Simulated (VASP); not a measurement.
# Hg2H4 in VASP: single point with PBE

Aim: the single point of Hg2H4 with PBE.

Everything below comes from runs of VASP 6.6.1. Logs are shortened: lines on timing, memory, paths and dates and some standing lists are left out, and cuts for length are marked.

**1. The cell of the first run**

The cell holds a molecule in a box, 6 atoms: a = 12.210 Å, b = 9.000 Å, c = 15.690 Å, α = 90.00°, β = 90.00°, γ = 90.00°.

**2. Single point, PBE, non-collinear spin, zero start, spin-orbit coupling**

The input, INCAR:

```
ALGO     = Normal         # electronic algorithm
EDIFF    = 1E-6           # SCF threshold, eV
ENCUT    = 410            # plane-wave cutoff, eV
GGA      = PE             # functional
GGA_COMPAT= F            
ISIF     = 2              # what is computed and relaxed
ISMEAR   = 0              # smearing method
LASPH    = T              # aspherical terms in the spheres
LCHARG   = F              # write CHGCAR
LORBIT   = 11             # projections on sites
LORBMOM  = T            
LREAL    = F              # projectors in reciprocal space
LSORBIT  = T              # spin-orbit coupling
LWAVE    = F              # write WAVECAR
MAGMOM   = 0 0 0 0 0 0 0 0 0 0 0 0 0 0 0 0 0 0 # initial moments
NBANDS   = 60             # bands
NELM     = 200            # most SCF steps
NELMDL   = -8           
PREC     = Accurate       # precision mode
SIGMA    = 0.01           # smearing width, eV
```

The input, KPOINTS:

```
k-points
0
Gamma
  1 1 1
```

The input, POSCAR:

```
HgH2
1.0
   12.2100000000      0.0000000000      0.0000000000
    0.0000000000      9.0000000000      0.0000000000
    0.0000000000      0.0000000000     15.6900000000
Hg H
2 4
Direct
    0.4468738700      0.5000000000      0.6256297000
    0.5530999200      0.5000000000      0.3741064400
    0.6314234200      0.5000000000      0.4612441000
    0.3685503700      0.5000000000      0.5384914000
    0.5239492200      0.5000000000      0.7129286200
    0.4760245700      0.5000000000      0.2868068800
```

Potentials or basis: VASP PAW PBE potentials, release 64 (Hg_sv_GW, H).

The run is started by

```
> cat potpaw_PBE.64/Hg_sv_GW/POTCAR potpaw_PBE.64/H/POTCAR > POTCAR
> mpirun -np 1 vasp_ncl > vasp.out
```

OUTCAR:

```text
EDIFF = 1E-6
   ENCUT = 410
   GGA = PE
   ISIF = 2
   ISMEAR = 0
   LASPH = T
   LORBIT = 11
   LREAL = F
   LSORBIT = T
   NELM = 200
   NELMDL = -8
   PREC = Accurate

 ion  position               nearest neighbor table
   1  0.447  0.500  0.626-   5 1.66   4 1.67
   2  0.553  0.500  0.374-   6 1.66   3 1.67
   3  0.631  0.500  0.461-   2 1.67
   4  0.369  0.500  0.538-   1 1.67
   5  0.524  0.500  0.713-   1 1.66
   6  0.476  0.500  0.287-   2 1.66

  LATTYP: Found a simple orthorhombic cell.
 ALAT       =     9.0000000000
 B/A-ratio  =     1.3566666667
 C/A-ratio  =     1.7433333333

  Lattice vectors:

 A1 = (   0.0000000000,  -9.0000000000,   0.0000000000)
 A2 = (  12.2100000000,   0.0000000000,   0.0000000000)
 A3 = (   0.0000000000,   0.0000000000,  15.6900000000)

Analysis of symmetry for initial positions (statically):
=====================================================================
 Subroutine PRICEL returns:
 Original cell was already a primitive cell.

 Routine SETGRP: Setting up the symmetry group for a
 simple orthorhombic supercell.

 Subroutine GETGRP returns: Found  4 space group operations
 (whereof  2 operations were pure point group operations)
 out of a pool of  8 trial point group operations.

The static configuration has the point symmetry C_1h.
 The point group associated with its full space group is C_2h.

Analysis of symmetry for dynamics (positions and initial velocities):
=====================================================================
 Subroutine PRICEL returns:
 Original cell was already a primitive cell.

 Routine SETGRP: Setting up the symmetry group for a
 simple orthorhombic supercell.

 Subroutine GETGRP returns: Found  4 space group operations
 (whereof  2 operations were pure point group operations)
 out of a pool of  8 trial point group operations.

The dynamic configuration has the point symmetry C_1h.
 The point group associated with its full space group is C_2h.

Analysis of structural, dynamic, and magnetic symmetry:
=====================================================================
 Subroutine PRICEL returns:
 Original cell was already a primitive cell.

 Routine SETGRP: Setting up the symmetry group for a
 simple orthorhombic supercell.

 Subroutine GETGRP returns: Found  4 space group operations
 (whereof  2 operations were pure point group operations)
 out of a pool of  8 trial point group operations.

The overall configuration has the point symmetry C_1h.
 The point group associated with its full space group is C_2h.

 Subroutine INISYM returns: Found  4 space group operations
 (whereof  2 operations are pure point group operations),
 and found     1 'primitive' translations

----------------------------------------------------------------------------------------

                                     Primitive cell

  volume of cell :    1724.1741

  direct lattice vectors                    reciprocal lattice vectors
    12.210000000  0.000000000  0.000000000     0.081900082  0.000000000  0.000000000
     0.000000000  9.000000000  0.000000000     0.000000000  0.111111111  0.000000000
     0.000000000  0.000000000 15.690000000     0.000000000  0.000000000  0.063734863

  length of vectors
    12.210000000  9.000000000 15.690000000     0.081900082  0.111111111  0.063734863

  position of ions in fractional coordinates (direct lattice)
     0.446873870  0.500000000  0.625629700
     0.553099920  0.500000000  0.374106440
     0.631423420  0.500000000  0.461244100
     0.368550370  0.500000000  0.538491400
     0.523949220  0.500000000  0.712928620
     0.476024570  0.500000000  0.286806880

  ion indices of the primitive-cell ions
   primitive index   ion index
                 1           1
                 2           2
                 3           3
                 4           4
                 5           5
                 6           6

----------------------------------------------------------------------------------------

 KPOINTS: k-points

Automatic generation of k-mesh.
 Grid dimensions read from file:
 generate k-points for:    1    1    1

 Generating k-lattice:

  Cartesian coordinates                     Fractional coordinates (reciprocal lattice)
     0.081900082  0.000000000  0.000000000     1.000000000  0.000000000  0.000000000
     0.000000000  0.111111111  0.000000000     0.000000000  1.000000000  0.000000000
     0.000000000  0.000000000  0.063734863     0.000000000  0.000000000  1.000000000
[... 82 lines left out ...]

  energy without entropy =      -19.19399578  energy(sigma->0) =      -19.19399578

 E-fermi :  -6.5038     XC(G=0):  -1.0240

 val. band max:       -6.6629557509   @ k =   0.0000   0.0000   0.0000
 cond. band min:      -1.4996837436   @ k =   0.0000   0.0000   0.0000
 fundamental gap:      5.1632720073
 Fermi energy:        -6.5037733727

 k-point     1 :       0.0000    0.0000    0.0000
  band No.  band energies     occupation
      1    -119.1892      1.00000
      2    -119.1892      1.00000
      3    -119.1892      1.00000
      4    -119.1892      1.00000
      5     -79.0832      1.00000
      6     -79.0832      1.00000
[... 48 lines left out ...]
     55      -0.0097      0.00000
     56      -0.0097      0.00000
 [bands above 56 left out]

------------------------ aborting loop because EDIFF is reached ----------------------------------------

  FORCE on cell =-STRESS in cart. coord.  units (eV):
  Direction    XX          YY          ZZ          XY          YZ          ZX
  --------------------------------------------------------------------------------------
  -------------------------------------------------------------------------------------
  Total       -2.8902163     -2.4733473     -3.4380882      0.0000000      0.0000000     -0.5420394
  in kB       -2.6857143     -2.2983416     -3.1948206      0.0000000      0.0000000     -0.5036865
  external PRESSURE =      -2.7262922 kB  Pullay stress =       0.0000000 kB

 VOLUME and BASIS-vectors are now :
 -----------------------------------------------------------------------------
  energy-cutoff  :      410.00
  volume of cell :     1724.17
      direct lattice vectors                 reciprocal lattice vectors
    12.210000000  0.000000000  0.000000000     0.081900082  0.000000000  0.000000000
     0.000000000  9.000000000  0.000000000     0.000000000  0.111111111  0.000000000
     0.000000000  0.000000000 15.690000000     0.000000000  0.000000000  0.063734863

 POSITION                                       TOTAL-FORCE (eV/Angst)
 -----------------------------------------------------------------------------------
      5.45633      4.50000      9.81613         0.010087      0.000000     -0.026592
      6.75335      4.50000      5.86973        -0.010087      0.000000      0.026592
      7.70968      4.50000      7.23692        -0.108043      0.000000     -0.147500
      4.50000      4.50000      8.44893         0.108043      0.000000      0.147500
      6.39742      4.50000     11.18585        -0.104149      0.000000     -0.154718
      5.81226      4.50000      4.50000         0.104149      0.000000      0.154718
 -----------------------------------------------------------------------------------
    total drift:                               -0.001440      0.000000     -0.000116

  FREE ENERGIE OF THE ION-ELECTRON SYSTEM (eV)
  ---------------------------------------------------
  free  energy   TOTEN  =       -19.1939957750 eV

  energy  without entropy=      -19.1939957750  energy(sigma->0) =      -19.19399578

 orbital moment (x)

 # of ion     p       d       f       tot
 ------------------------------------------------
  1         0.000   0.000  -0.000   0.000
  2         0.000  -0.000  -0.000   0.000
  3         0.000   0.000   0.000   0.000
  4         0.000   0.000   0.000   0.000
  5         0.000   0.000   0.000   0.000
  6         0.000   0.000   0.000   0.000
 ------------------------------------------------
            0.000   0.000  -0.000   0.000

 orbital moment (y)

 # of ion     p       d       f       tot
 ------------------------------------------------
  1        -0.000   0.000  -0.000   0.000
  2        -0.000   0.000  -0.000   0.000
  3        -0.000   0.000   0.000  -0.000
  4        -0.000   0.000   0.000  -0.000
  5         0.000   0.000   0.000   0.000
  6         0.000   0.000   0.000   0.000
 ------------------------------------------------
           -0.000   0.000  -0.000   0.000

 orbital moment (z)

 # of ion     p       d       f       tot
 ------------------------------------------------
  1         0.000   0.000   0.000   0.000
  2         0.000   0.000  -0.000  -0.000
  3         0.000   0.000   0.000   0.000
  4         0.000   0.000   0.000   0.000
  5         0.000   0.000   0.000   0.000
  6         0.000   0.000   0.000   0.000
 ------------------------------------------------
            0.000   0.000   0.000   0.000

 Spin-Orbit-Coupling matrix elements

 Ion:    1  E_soc:     -7.3490211
 l=   1
     0.0000000    -1.1197634    -1.1101322
    -1.1197634     0.0000000    -1.1283841
    -1.1101322    -1.1283841     0.0000000
 l=   2
     0.0000000    -0.0203072     0.0000000    -0.0215571    -0.0815739
    -0.0203072     0.0000000    -0.0630616    -0.0215986    -0.0208892
     0.0000000    -0.0630616     0.0000000    -0.0659666     0.0000000
    -0.0215571    -0.0215986    -0.0659666     0.0000000    -0.0212724
    -0.0815739    -0.0208892     0.0000000    -0.0212724     0.0000000
 l=   3
     0.0000000    -0.0000000     0.0000000     0.0000000     0.0000000    -0.0000001    -0.0000001
    -0.0000000     0.0000000    -0.0000000     0.0000000    -0.0000007    -0.0000004    -0.0000001
     0.0000000    -0.0000000     0.0000000    -0.0000002    -0.0000002    -0.0000003     0.0000000
     0.0000000     0.0000000    -0.0000002     0.0000000    -0.0000014     0.0000000     0.0000000
[... 89 lines left out ...]
 l=   2
     0.0000000     0.0000000     0.0000000     0.0000000     0.0000000
     0.0000000     0.0000000     0.0000000     0.0000000     0.0000000
     0.0000000     0.0000000     0.0000000     0.0000000     0.0000000
     0.0000000     0.0000000     0.0000000     0.0000000     0.0000000
     0.0000000     0.0000000     0.0000000     0.0000000     0.0000000
 l=   3
     0.0000000     0.0000000     0.0000000     0.0000000     0.0000000     0.0000000     0.0000000
     0.0000000     0.0000000     0.0000000     0.0000000     0.0000000     0.0000000     0.0000000
     0.0000000     0.0000000     0.0000000     0.0000000     0.0000000     0.0000000     0.0000000
     0.0000000     0.0000000     0.0000000     0.0000000     0.0000000     0.0000000     0.0000000
     0.0000000     0.0000000     0.0000000     0.0000000     0.0000000     0.0000000     0.0000000
     0.0000000     0.0000000     0.0000000     0.0000000     0.0000000     0.0000000     0.0000000
     0.0000000     0.0000000     0.0000000     0.0000000     0.0000000     0.0000000     0.0000000

 total charge

# of ion       s       p       d       f       tot
--------------------------------------------------
    1        2.663   6.467   8.835   0.017  17.982
    2        2.663   6.467   8.835   0.017  17.982
    3        0.522   0.013   0.000   0.000   0.535
    4        0.522   0.013   0.000   0.000   0.535
    5        0.521   0.014   0.000   0.000   0.535
    6        0.521   0.014   0.000   0.000   0.535
--------------------------------------------------
tot          7.412  12.988  17.671   0.033  38.104

 magnetization (x)

# of ion       s       p       d       f       tot
--------------------------------------------------
    1        0.000   0.000   0.000   0.000   0.000
    2        0.000   0.000   0.000   0.000   0.000
    3        0.000   0.000   0.000   0.000   0.000
    4        0.000   0.000   0.000   0.000   0.000
    5        0.000   0.000   0.000   0.000   0.000
    6        0.000   0.000   0.000   0.000   0.000
--------------------------------------------------
tot          0.000   0.000   0.000   0.000   0.000

 magnetization (y)

# of ion       s       p       d       f       tot
--------------------------------------------------
    1        0.000   0.000   0.000   0.000   0.000
    2        0.000   0.000   0.000   0.000   0.000
    3        0.000   0.000   0.000   0.000   0.000
    4        0.000   0.000   0.000   0.000   0.000
    5        0.000   0.000   0.000   0.000   0.000
    6        0.000   0.000   0.000   0.000   0.000
--------------------------------------------------
tot          0.000   0.000   0.000   0.000   0.000

 magnetization (z)

# of ion       s       p       d       f       tot
--------------------------------------------------
    1        0.000   0.000   0.000   0.000   0.000
    2        0.000   0.000   0.000   0.000   0.000
    3        0.000   0.000   0.000   0.000   0.000
    4        0.000   0.000   0.000   0.000   0.000
    5        0.000   0.000   0.000   0.000   0.000
    6        0.000   0.000   0.000   0.000   0.000
--------------------------------------------------
tot          0.000   0.000   0.000   0.000   0.000
```

It took 15 min on 1 thread of Intel Xeon Platinum 8259CL at 2.50GHz (Skylake/Cascade Lake), shared host; peak memory 2.8 GiB.

What came out:

```yaml
Free_energy: -19.1940 eV
Largest_force: 0.187 eV/Å
Net_moment: 0.00 μB per cell
Valence_electrons_inside_the_program's_atomic_spheres: Hg 17.98; H 0.54
```

Forces on the atoms (eV/Å):
```
Hg   0.010  0.000 -0.027
Hg  -0.010  0.000  0.027
H   -0.108  0.000 -0.147
H    0.108  0.000  0.147
H   -0.104  0.000 -0.155
H    0.104  0.000  0.155
```

Moments on the atoms (μB; x, y, z):
```
Hg  0.00 0.00 0.00
Hg  0.00 0.00 0.00
H   0.00 0.00 0.00
H   0.00 0.00 0.00
H   0.00 0.00 0.00
H   0.00 0.00 0.00
```
